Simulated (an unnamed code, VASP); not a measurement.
## BeS: VASP beside the unnamed code

```
CELL_PARAMETERS angstrom
0.06729 2.42857 2.42857
2.42857 0.06729 2.42857
2.42857 2.42857 0.06729
ATOMIC_POSITIONS crystal
Be 0.00151 0.00151 0.00151
S 0.24849 0.24849 0.24849
```

Change from the starting cell: epitaxial_111 strain -3.0%.

Alike in both runs: task single point; functional HSE06; k mesh 6 × 6 × 6; no spin polarisation.

```csv
,VASP,unnamed code
version,VASP 6.6.1,unnamed code
potentials or method,"VASP PAW PBE potentials, release 64 (Be, S)","plane waves, PAW"
plane-wave cutoff (eV),520,420
occupations,"gaussian, width 0.01 eV",fixed
valence electrons in the cell,8,8
```

The unnamed code gave:

```
gap on the k mesh at the Fermi level (eV)                     : 3.81
pressure (GPa)                                                : 4.4
traceless stress, the component that is largest in VASP (GPa) : -2.66
```

Question: Which values does VASP return?

Answer: gap on the k mesh at the Fermi level (eV): 3.80; pressure (GPa): 4.2; traceless stress, the component that is largest in VASP (GPa): -2.66.

The unnamed code's warnings: stress exchange threshold loose, stress scf threshold loose.

Cost of the runs:

- unnamed code: 18 s of wall time on 1 NVIDIA H100 GPU, with 2 threads of an AMD EPYC 7R13 (Zen 3).

Each run was timed once on a shared host, so it is rough. A time includes anything else that the run computed. The unnamed code was a development build. These times show the scale of the cost.
